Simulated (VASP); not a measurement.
Here is a VASP 6.6.1 calculation.

The input INCAR:

```
SYSTEM = BP
PREC = Accurate ; ENCUT = 450
EDIFF = 1E-7 ; ISMEAR = -1
SIGMA = 0.02 ; LREAL = .FALSE.
LASPH = .TRUE. ; NELM = 120
ALGO = Normal ; ISIF = 2
LWAVE = .FALSE. ; LCHARG = .FALSE.
GGA = PE ; IBRION = 2
NSW = 80 ; EDIFFG = -0.02
GGA_COMPAT = .FALSE. ; NELMIN = 4
```

The input KPOINTS:

```
regular mesh
0
G
  10 10 10
  0 0 0
```

File POSCAR:

```
BP
1.0
    0.0000000000      2.2690000000      2.2690000000
    2.2690000000      0.0000000000      2.2690000000
    2.2690000000      2.2690000000      0.0000000000
B P
1 1
Direct
    0.0000000000      0.0000000000      0.0000000000
    0.2500000000      0.2500000000      0.2500000000
```

Potentials or basis: VASP PAW PBE potentials, release 64 (B, P).

Run with:

```sh
$ cat potpaw_PBE.64/B/POTCAR potpaw_PBE.64/P/POTCAR > POTCAR
$ mpirun -np 1 vasp_std > vasp.out
```

Question: Estimate the band gap on the k mesh.

Answer: 1.24 eV (least direct gap 3.40 eV).

Final structure:
```
B P
1.0
     0.00000    2.26900    2.26900
     2.26900    0.00000    2.26900
     2.26900    2.26900    0.00000
B P
1 1
Direct
  0.00000 0.00000 0.00000
  0.25000 0.25000 0.25000
```

Caveat: the relaxation stopped at its first step, so nothing moved. A k mesh can miss the band edges.

Time and hardware: the PBE relaxation behind this (2 atoms in its input) took 12 s of wall time on one MPI rank of Intel Xeon 8259CL. The host was shared, so the time is rough.
